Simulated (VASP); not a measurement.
## Na3N: single point with PBEsol

System: Na3N, a slab with vacuum.

```
CELL_PARAMETERS angstrom
3.60904 0.00000 0.00000
-1.20301 3.40264 0.00000
0.00000 0.00000 24.89355
ATOMIC_POSITIONS crystal
Na 0.50000 0.50000 0.34145
Na 0.00000 0.00000 0.45635
Na 0.50000 0.50000 0.58018
N 0.50000 0.50000 0.66881
```

```
Program                : VASP 6.6.1
Task                   : single point
Functional             : PBEsol
Potentials or basis    : VASP PAW PBE potentials, release 64 (Na_pv, N)
Cutoff                 : 520 eV
k mesh                 : 9 × 9 × 1
Occupations            : gaussian, width 0.1 eV
Spin                   : no spin polarisation
Dipole correction      : yes
Further INCAR settings : ALGO = Normal; EDIFF = 1e-06; NBANDS = 21; NELMDL = -8
```

The largest force is 0.025 eV/Å and the band gap on the k mesh is zero (bands 13 and 14 overlap by 0.37 eV).

Forces on the atoms (eV/Å):
```
Na   0.000  0.000  0.003
Na   0.000  0.000  0.001
Na   0.000  0.000 -0.025
N    0.000  0.000  0.021
```

Levels at points of the mesh, in eV from the Fermi level:
```csv
k point,band 11,band 12,band 13,band 14,band 15,band 16
"(0.00, 0.00, 0.00)",-2.90,-1.75,-0.55,0.31,0.39,0.53
```

Run time: 11 min on 1 thread of Intel Xeon 8259CL, on a shared host, peak memory 0.46 GiB.

Caveat: the PAW data sets were made with another functional, which shifts forces and pressure a little.
